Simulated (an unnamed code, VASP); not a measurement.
# SnO2: VASP beside the unnamed code

File INCAR:

```
PREC = Accurate ; ENCUT = 520
EDIFF = 1E-6 ; ISMEAR = 0
SIGMA = 0.1 ; LREAL = False
LASPH = True ; NELM = 80
ALGO = Normal ; ISIF = 2
LWAVE = False ; LCHARG = False
GGA = PE ; NBANDS = 64
```

The input KPOINTS:

```
Automatic mesh
0
Gamma
  4 4 4
```

The input POSCAR:

```
SnO2
1.0
    0.0000000000      4.4833566179      4.4833566179
    4.4833566179      0.0000000000      4.4833566179
    4.4833566179      4.4833566179      0.0000000000
Sn O
4 8
Direct
    0.6250000000      0.1250000000      0.1250000000
    0.1250000000      0.6250000000      0.1250000000
    0.1250000000      0.1250000000      0.6250000000
    0.1250000000      0.1250000000      0.1250000000
    0.3649367120      0.8783544293      0.8783544293
    0.8783544293      0.3649367120      0.8783544293
    0.8783544293      0.8783544293      0.3649367120
    0.8783544293      0.8783544293      0.8783544293
    0.8850632880      0.3716455707      0.3716455707
    0.3716455707      0.8850632880      0.3716455707
    0.3716455707      0.3716455707      0.8850632880
    0.3716455707      0.3716455707      0.3716455707
```

Input for the unnamed code:

```yaml
crystal:
  lattice:
    - [0.0, 4.4833566179, 4.4833566179]
    - [4.4833566179, 0.0, 4.4833566179]
    - [4.4833566179, 4.4833566179, 0.0]
  atoms:
    - { symbol: Sn, position: [0.625, 0.125, 0.125] }
    - { symbol: Sn, position: [0.125, 0.625, 0.125] }
    - { symbol: Sn, position: [0.125, 0.125, 0.625] }
    - { symbol: Sn, position: [0.125, 0.125, 0.125] }
    - { symbol: O, position: [0.364936712, 0.8783544293, 0.8783544293] }
    - { symbol: O, position: [0.8783544293, 0.364936712, 0.8783544293] }
    - { symbol: O, position: [0.8783544293, 0.8783544293, 0.364936712] }
    - { symbol: O, position: [0.8783544293, 0.8783544293, 0.8783544293] }
    - { symbol: O, position: [0.885063288, 0.3716455707, 0.3716455707] }
    - { symbol: O, position: [0.3716455707, 0.885063288, 0.3716455707] }
    - { symbol: O, position: [0.3716455707, 0.3716455707, 0.885063288] }
    - { symbol: O, position: [0.3716455707, 0.3716455707, 0.3716455707] }
basis:
  ecutwfc: 420
kpoints:
  mp_grid: { grid: [4, 4, 4] }
hamiltonian:
  xc: pbe
scf:
  occupations: { method: gaussian, width: 0.1 }
output:
  forces: true
  stress: true
  eigenvalues: true
```

Alike in both runs: task single point; functional PBE; k mesh 4 × 4 × 4; occupations gaussian, width 0.1 eV; no spin polarisation.

|  | VASP | unnamed code |
| --- | --- | --- |
| version | VASP 6.6.1 | unnamed code |
| potentials or method | VASP PAW PBE potentials, release 64 (Sn_d, O), cutoff 520 eV | scalar-relativistic, plane waves, PAW |
| valence electrons in the cell | 104 | 104 |

|  | VASP | unnamed code | unnamed code less VASP |
| --- | --- | --- | --- |
| gap on the k mesh at the Fermi level (eV) | 1.80 | 1.83 | +0.027 |
| least direct gap on the mesh (eV) | 1.80 | 1.83 | +0.027 |
| pressure (GPa) | -9.0 | -9.4 | -0.40 |
| rms of the force components (eV/Å) | 1.139 | 1.165 | +0.0263 |

Atom by atom the forces differ by 0.026 eV/Å (rms over components). With one functional, cell and mesh, what is left measures potentials, basis and numerics.

Cost of the runs:

|  | VASP | unnamed code |
| --- | --- | --- |
| wall time | not given | 2.1 s |
| run on | 1 core | 2 threads |
| processor | AMD EPYC 7R13 (Zen 3) | Arm Neoverse V2 |
| launch command | `mpirun -np 1 vasp_std > vasp.out` | `dft run input.yaml --threads 2 --pin off --max-ram 5120MiB --backend cpu --events-out ev --progress --plain --runs-dir out` |

Each time is that of a single run on a shared host, so it is rough. A run may also have computed things that aren't shown. The unnamed code was a development build. These times show the scale of the cost.
